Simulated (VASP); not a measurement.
# GaN (I-4m2) in VASP: single point with r2SCAN

Aim: the single point of GaN with r2SCAN.

Everything below comes from runs of VASP 6.6.1. Logs are shortened: lines on timing, memory, paths and dates and some standing lists are left out, and cuts for length are marked.

**1. The cell of the first run**

The structure is tetragonal, space group I-4m2 (No. 119). The conventional cell has a = 3.136 Å, b = 3.136 Å, c = 4.656 Å, α = 90.00°, β = 90.00°, γ = 90.00°. Ga (site symmetry -4m2) has 4 N at 1.95 Å within 2.6 Å. Within 2.6 Å of N (site symmetry -4m2) lie 4 Ga at 1.95 Å.

**2. Single point, r2SCAN**

POSCAR

```
GaN
1.0
    0.0000000000      2.2171474665      2.3280048399
    2.2171474665      0.0000000000      2.3280048399
    2.2171474665      2.2171474665      0.0000000000
Ga N
1 1
Direct
    0.0000000000      0.0000000000      0.0000000000
    0.7500000000      0.7500000000      0.7500000000
```

INCAR.step1

```
PREC = Accurate ; ENCUT = 520
ISMEAR = 0 ; SIGMA = 0.05
LREAL = False ; LASPH = True
NELM = 100 ; NBANDS = 16
GGA = PE ; ALGO = Normal
EDIFF = 1E-4 ; LWAVE = True
LCHARG = False
```

INCAR.step2

```
PREC = Accurate ; ENCUT = 520
EDIFF = 1E-7 ; ISMEAR = 0
SIGMA = 0.05 ; LREAL = False
LASPH = True ; NELM = 100
ALGO = Normal ; ISIF = 2
LWAVE = False ; LCHARG = True
METAGGA = R2SCAN ; LMIXTAU = True
LELF = True ; LVHAR = True
NBANDS = 16 ; ISTART = 1
```

KPOINTS

```
regular mesh
0
Gamma
  12 12 12
```

Potentials or basis: VASP PAW PBE potentials, release 64 (Ga_d, N).

The run is started by

```console
$ cat potpaw_PBE.64/Ga_d/POTCAR potpaw_PBE.64/N/POTCAR > POTCAR
$ cp INCAR.step1 INCAR
$ mpirun -np 1 vasp_std > vasp.out
$ cp INCAR.step2 INCAR
$ mpirun -np 1 vasp_std > vasp.out
```

OUTCAR:

```text
PREC = Accurate
   ENCUT = 520
   EDIFF = 1E-7
   ISMEAR = 0
   LREAL = False
   LASPH = True
   NELM = 100
   ISIF = 2
   METAGGA = R2SCAN
   ISTART = 1

 ion  position               nearest neighbor table
   1  0.000  0.000  0.000-   2 1.95   2 1.95   2 1.95   2 1.95
   2  0.750  0.750  0.750-   1 1.95   1 1.95   1 1.95   1 1.95

  LATTYP: Found a body centered tetragonal cell.
 ALAT       =     3.1355200169
 C/A-ratio  =     1.4849242405

  Lattice vectors:

 A1 = (  -2.2171474665,   0.0000000000,   2.3280048399)
 A2 = (   2.2171474665,   0.0000000000,   2.3280048399)
 A3 = (   0.0000000000,   2.2171474665,  -2.3280048399)

Analysis of symmetry for initial positions (statically):
=====================================================================
 Subroutine PRICEL returns:
 Original cell was already a primitive cell.

 Routine SETGRP: Setting up the symmetry group for a
 body centered tetragonal supercell.

 Subroutine GETGRP returns: Found  8 space group operations
 (whereof  8 operations were pure point group operations)
 out of a pool of 16 trial point group operations.

The static configuration has the point symmetry D_2d.

Analysis of symmetry for dynamics (positions and initial velocities):
=====================================================================
 Subroutine PRICEL returns:
 Original cell was already a primitive cell.

 Routine SETGRP: Setting up the symmetry group for a
 body centered tetragonal supercell.

 Subroutine GETGRP returns: Found  8 space group operations
 (whereof  8 operations were pure point group operations)
 out of a pool of 16 trial point group operations.

The dynamic configuration has the point symmetry D_2d.

 Subroutine INISYM returns: Found  8 space group operations
 (whereof  8 operations are pure point group operations),
 and found     1 'primitive' translations

----------------------------------------------------------------------------------------

                                     Primitive cell

  volume of cell :      22.8877

  direct lattice vectors                    reciprocal lattice vectors
     0.000000000  2.217147467  2.328004840    -0.225514995  0.225514995  0.214776186
     2.217147467  0.000000000  2.328004840     0.225514995 -0.225514995  0.214776186
     2.217147467  2.217147467  0.000000000     0.225514995  0.225514995 -0.214776186

  length of vectors
     3.214863826  3.214863826  3.135520017     0.384503363  0.384503363  0.384503363

  position of ions in fractional coordinates (direct lattice)
     0.000000000  0.000000000  0.000000000
     0.750000000  0.750000000  0.750000000

  ion indices of the primitive-cell ions
   primitive index   ion index
                 1           1
                 2           2

----------------------------------------------------------------------------------------

 KPOINTS: regular mesh

Automatic generation of k-mesh.
 Grid dimensions read from file:
 generate k-points for:   12   12   12

 Generating k-lattice:

  Cartesian coordinates                     Fractional coordinates (reciprocal lattice)
    -0.018792916  0.018792916  0.017898015     0.083333333  0.000000000  0.000000000
     0.018792916 -0.018792916  0.017898015     0.000000000  0.083333333  0.000000000
     0.018792916  0.018792916 -0.017898015    -0.000000000 -0.000000000  0.083333333

  Length of vectors
     0.032041947  0.032041947  0.032041947

  Shift w.r.t. Gamma in fractional coordinates (k-lattice)
     0.000000000  0.000000000  0.000000000

 Subroutine IBZKPT returns following result:
 ===========================================

 Found    163 irreducible k-points:

 Following reciprocal coordinates:
            Coordinates               Weight
  0.000000  0.000000  0.000000      1.000000
  0.083333  0.000000  0.000000      8.000000
  0.166667  0.000000  0.000000      8.000000
  0.250000 -0.000000  0.000000      8.000000
  0.333333  0.000000  0.000000      8.000000
  0.416667 -0.000000  0.000000      8.000000
[... 16 lines left out ...]
  0.500000  0.166667  0.000000      8.000000
 -0.416667  0.166667  0.000000      8.000000
 [... further k-points ...]
   k-points           NKPTS =    163   k-points in BZ     NKDIM =    163   number of bands    NBANDS=     16
   number of dos      NEDOS =    301   number of ions     NIONS =      2
   total plane-waves  NPLWV =  13824
   dimension x,y,z NGX =    24 NGY =   24 NGZ =   24
   dimension x,y,z NGXF=    48 NGYF=   48 NGZF=   48
   ions per type =               1   1
   NGX,Y,Z   is equivalent  to a cutoff of  12.41, 12.41, 12.72 a.u.
   NGXF,Y,Z  is equivalent  to a cutoff of  24.82, 24.82, 25.45 a.u.
 SYSTEM =  unknown system
   PREC   = accura    normal or accurate (medium, high low for compatibility)
   ISTART =      1    job   : 0-new  1-cont  2-samecut
   ICHARG =      0    charge: 1-file 2-atom 10-const
   ISPIN  =      1    spin polarized calculation?
   LNONCOLLINEAR =      F non collinear calculations
   LSORBIT =      F    spin-orbit coupling
   LASPH  =      T    aspherical Exc in radial PAW
   ENCUT  =  520.0 eV  38.22 Ry    6.18 a.u.   5.98  5.98  5.83*2*pi/ulx,y,z
   NELM   =    100;   NELMIN=  2; NELMDL=  0     # of ELM steps
   EDIFF  = 0.1E-06   stopping-criterion for ELM
   LREAL  =      F    real-space projection
   EDIFFG = 0.1E-05   stopping-criterion for IOM
   NSW    =      0    number of steps for IOM
   IBRION =     -1    ionic relax: 0-MD 1-quasi-New 2-CG
   NFREE  =      0    steps in history (QN), initial steepest desc. (CG)
   ISIF   =      2    stress and relaxation
   ISYM   =      2    0-nonsym 1-usesym 2-fastsym
   POTIM  = 0.5000    time-step for ionic-motion
   TEBEG  =    0.0;   TEEND  =   0.0 temperature during run
   PSTRESS=    0.0 pullay stress
   NELECT =      18.0000    total number of electrons
   NUPDOWN=      -1.0000    fix difference up-down
   EMIN   =  10.00;   EMAX   =-10.00  energy-range for DOS
   EFERMI =   0.00;   METHOD = LEGACY
   ISMEAR =     0;   SIGMA  =   0.05  broadening in eV -4-tet -1-fermi 0-gaus
   EFERMI_NEDOS =   21; number of points for ismear=-14 and -15
   IALGO  =     38    algorithm
   IMIX   =      4    mixing-type and parameters
     AMIX     =   0.40;   BMIX     =  1.00
     AMIX_MAG =   1.60;   BMIX_MAG =  1.00
  volume/ion in A,a.u.               =      11.44        77.23
  Fermi-wavevector in a.u.,A,eV,Ry     =   1.511117  2.855596 31.068543  2.283473
  Thomas-Fermi vector in A             =   2.621216
   LORBIT       =      0    0 simple, 1 ext, 2 COOP (PROOUT), +10 PAW based schemes
   METAGGA = R2SCAN    functional components
   LHFCALC =     F    Hartree Fock is set to
   AEXX    =    0.0000 exact exchange contribution
   IVDW    =     0    specifies the selected vdW correction
   LEPSILON=     F    determine dielectric tensor
   LRPA    =     F    only Hartree local field effects (RPA)
 non-spin polarized calculation
 Gauss-broadening in eV      SIGMA  =   0.05
  energy-cutoff  :      520.00
  volume of cell :       22.89
 maximum number of plane-waves:       632
   NGX = 11   NGY = 11   NGZ = 11

 number of electron      18.0000006 magnetization

 Free energy of the ion-electron system (eV)
  ---------------------------------------------------
  ext. energy  EPLUGINS =         0.00000000
  ---------------------------------------------------
  free energy    TOTEN  =       -21.88119935 eV

  energy without entropy =      -21.88119935  energy(sigma->0) =      -21.88119935

 E-fermi :   5.3735     XC(G=0): -12.6370

 val. band max:        5.0997176185   @ k =   0.0000   0.0000   0.0000
 cond. band min:       7.1276413614   @ k =   0.0000   0.0000   0.0000
 fundamental gap:      2.0279237428
 Fermi energy:         5.3735409925

 k-point     1 :       0.0000    0.0000    0.0000
  band No.  band energies     occupation
      1     -11.7085      2.00000
      2      -8.8543      2.00000
      3      -8.8003      2.00000
      4      -8.8003      2.00000
      5      -8.4704      2.00000
      6      -8.4700      2.00000
[... 8 lines left out ...]
     15      23.6999      0.00000
     16      24.5007      0.00000

 k-point     2 :       0.0833    0.0000    0.0000
  band No.  band energies     occupation
      1     -11.6306      2.00000
      2      -8.8387      2.00000
      3      -8.7904      2.00000
      4      -8.7789      2.00000
      5      -8.4718      2.00000
      6      -8.4702      2.00000
[... 8 lines left out ...]
     15      23.8919      0.00000
     16      24.1482      0.00000

 k-point     3 :       0.1667    0.0000    0.0000
  band No.  band energies     occupation
      1     -11.4207      2.00000
      2      -8.8048      2.00000
      3      -8.7651      2.00000
      4      -8.6869      2.00000
      5      -8.4747      2.00000
      6      -8.4667      2.00000
[... 8 lines left out ...]
     15      23.0964      0.00000
     16      23.1221      0.00000

 k-point     4 :       0.2500   -0.0000    0.0000
  band No.  band energies     occupation
      1     -11.1494      2.00000
      2      -8.7736      2.00000
      3      -8.7359      2.00000
      4      -8.4838      2.00000
      5      -8.4729      2.00000
      6      -8.4331      2.00000
[... 8 lines left out ...]
     15      22.8098      0.00000
     16      22.8652      0.00000
[... 324 lines left out ...]
 k-point    22 :       0.4167    0.1667    0.0000
  band No.  band energies     occupation
      1     -10.7622      2.00000
      2      -8.7197      2.00000
      3      -8.6528      2.00000
      4      -8.5065      2.00000
      5      -8.4336      2.00000
      6      -7.7511      2.00000
[... 8 lines left out ...]
     15      25.0506      0.00000
     16      26.5570      0.00000

 k-point    23 :       0.5000    0.1667    0.0000
  band No.  band energies     occupation
      1     -10.6738      2.00000
      2      -8.7235      2.00000
      3      -8.6501      2.00000
      4      -8.4739      2.00000
      5      -8.4368      2.00000
      6      -7.3074      2.00000
[... 8 lines left out ...]
     15      25.0410      0.00000
     16      26.4321      0.00000

 k-point    24 :      -0.4167    0.1667    0.0000
  band No.  band energies     occupation
      1     -10.6594      2.00000
      2      -8.7268      2.00000
      3      -8.6548      2.00000
      4      -8.4539      2.00000
      5      -8.4538      2.00000
      6      -7.1863      2.00000
[... 8 lines left out ...]
     15      24.8166      0.00000
     16      25.2038      0.00000

 [... further k-points ...]

------------------------ aborting loop because EDIFF is reached ----------------------------------------

  FORCE on cell =-STRESS in cart. coord.  units (eV):
  Direction    XX          YY          ZZ          XY          YZ          ZX
  --------------------------------------------------------------------------------------
  -------------------------------------------------------------------------------------
  Total        0.3078686      0.3078686     -0.7052401      0.0000000      0.0000000      0.0000000
  in kB       21.5512759     21.5512759    -49.3678896      0.0000000      0.0000000      0.0000000
  external PRESSURE =      -2.0884459 kB  Pullay stress =       0.0000000 kB

 VOLUME and BASIS-vectors are now :
 -----------------------------------------------------------------------------
  energy-cutoff  :      520.00
  volume of cell :       22.89
      direct lattice vectors                 reciprocal lattice vectors
     0.000000000  2.217147467  2.328004840    -0.225514995  0.225514995  0.214776186
     2.217147467  0.000000000  2.328004840     0.225514995 -0.225514995  0.214776186
     2.217147467  2.217147467  0.000000000     0.225514995  0.225514995 -0.214776186

 POSITION                                       TOTAL-FORCE (eV/Angst)
 -----------------------------------------------------------------------------------
      0.00000      0.00000      0.00000        -0.000000     -0.000000     -0.000000
      3.32572      3.32572      3.49201         0.000000      0.000000      0.000000
 -----------------------------------------------------------------------------------
    total drift:                               -0.000010     -0.000010     -0.000010

  FREE ENERGIE OF THE ION-ELECTRON SYSTEM (eV)
  ---------------------------------------------------
  free  energy   TOTEN  =       -21.8811993504 eV

  energy  without entropy=      -21.8811993504  energy(sigma->0) =      -21.88119935
```

Wall time 4.4 min (1 thread of AMD EPYC 7R32 (Zen 2), shared host); peak memory 0.16 GiB.

What came out:

```yaml
Free_energy: -21.8812 eV
Pressure: -0.2 GPa
Band_gap_on_the_k_mesh: 2.03 eV
```

Stress tensor (GPa, compression positive):
```
 2.16  0.00  0.00
 0.00  2.16  0.00
 0.00  0.00 -4.94
```

Levels at points of the mesh, in eV from the valence-band top:
```
           k point  band 5  band 6  band 7  band 8  band 9  band 10  band 11  band 12  band 13  band 14
(0.00, 0.00, 0.00)  -13.57  -13.57   -0.25    0.00    0.00     2.03    10.89    10.89    11.03    18.48
(0.50, 0.00, 0.00)  -13.51  -12.44   -7.23   -1.27   -0.88     5.01     9.37    10.64    11.30    16.37
(0.50, 0.50, 0.00)  -13.51  -12.23   -6.65   -2.60   -2.60     3.92     7.69    12.03    15.03    15.03
(0.50, 0.00, 0.50)  -13.48  -11.98   -6.11   -2.99   -2.97     3.59     6.89    12.72    14.16    15.37
```

Caveat: the stress differs along the axes, from -5 to 2 GPa; the PAW data sets were made with another functional, which shifts forces and pressure a little.
